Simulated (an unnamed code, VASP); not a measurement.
**AlGa3N4 in VASP and in the unnamed code**

INCAR

```
SYSTEM = AlGa3N4
ALGO = Normal ; EDIFF = 1E-7
ENCUT = 520 ; GGA = PS
ISIF = 2 ; ISMEAR = 0
LASPH = .True. ; LCHARG = .False.
LREAL = .False. ; LWAVE = .False.
NBANDS = 41 ; NELM = 60
PREC = Accurate ; SIGMA = 0.05
```

KPOINTS

```
k-points
0
Gamma
  6 6 6
  0 0 0
```

The input POSCAR:

```
AlGa3N4
1.0
    4.4676279261      0.0000000000      0.0000000000
    0.0000000000      4.4676279261      0.0000000000
    0.0000000000      0.0000000000      4.4676279261
Al Ga N
1 3 4
Direct
    0.0000000000      0.0000000000      0.0000000000
    0.5118705070      0.4881294930      0.0000000000
    0.5118705070     -0.0118705070      0.5000000000
    0.0118705070      0.4881294930      0.5000000000
    0.7550309220      0.7550309220      0.2449690780
    0.7550309220      0.2449690780      0.7550309220
    0.2449690780      0.7550309220      0.7550309220
    0.2449690780      0.2449690780      0.2449690780
```

Input for the unnamed code:

```yaml
crystal:
  lattice:
    - [4.4676279261, 0.0, 0.0]
    - [0.0, 4.4676279261, 0.0]
    - [0.0, 0.0, 4.4676279261]
  atoms:
    - { symbol: Al, position: [0.0, 0.0, 0.0] }
    - { symbol: Ga, position: [0.511870507, 0.488129493, 0.0] }
    - { symbol: Ga, position: [0.511870507, -0.011870507, 0.5] }
    - { symbol: Ga, position: [0.011870507, 0.488129493, 0.5] }
    - { symbol: "N", position: [0.755030922, 0.755030922, 0.244969078] }
    - { symbol: "N", position: [0.755030922, 0.244969078, 0.755030922] }
    - { symbol: "N", position: [0.244969078, 0.755030922, 0.755030922] }
    - { symbol: "N", position: [0.244969078, 0.244969078, 0.244969078] }
basis:
  ecutwfc: 420
kpoints:
  mp_grid: { grid: [6, 6, 6] }
hamiltonian:
  xc: pbesol
scf:
  occupations: { method: gaussian, width: 0.05 }
output:
  forces: true
  stress: true
  eigenvalues: true
```

Change from the starting cell: all Ga atoms moved +0.075 Å, as atom 2 along Cartesian [1 -1 0].

Alike in both runs: task single point; functional PBEsol; k mesh 6 × 6 × 6; occupations gaussian, width 0.05 eV; no spin polarisation.

```csv
,VASP,unnamed code
version,VASP 6.6.1,unnamed code
potentials or method,"VASP PAW PBE potentials, release 64 (Al, Ga_d, N)","scalar-relativistic, plane waves, PAW"
plane-wave cutoff (eV),520,420
valence electrons in the cell,62,62
```

VASP gave:

```
gap on the k mesh at the Fermi level (eV)                     : 2.16
least direct gap on the mesh (eV)                             : 2.16
pressure (GPa)                                                : 0.3
traceless stress, the component that is largest in VASP (GPa) : -2.43
rms of the force components (eV/Å)                            : 0.498
```

What did the unnamed code give for the same quantities?

gap on the k mesh at the Fermi level (eV): 2.15; least direct gap on the mesh (eV): 2.15; pressure (GPa): 0.5; traceless stress, the component that is largest in VASP (GPa): -2.50; rms of the force components (eV/Å): 0.504.

VASP's potentials were made for PBE, not for PBEsol. Atom by atom the forces differ by 0.008 eV/Å (rms over components). The functional is the same, so the differences come from potentials, cutoffs and numerics.

Run times:

|  | VASP | unnamed code |
| --- | --- | --- |
| wall time | not given | 24 s |
| run on | 1 core | 2 threads |
| processor | virtual AMD Turin | Intel Xeon at 2.5 GHz (Skylake/Cascade Lake) |
| launch command | `mpirun -np 1 vasp_std > vasp.out` | `dft run input.yaml --threads 2 --pin off --max-ram 5120MiB --backend cpu --events-out ev --progress --plain --runs-dir out` |

Each run was timed once on a shared host, so it is rough. A time includes anything else that the run computed. The unnamed code was a development build.
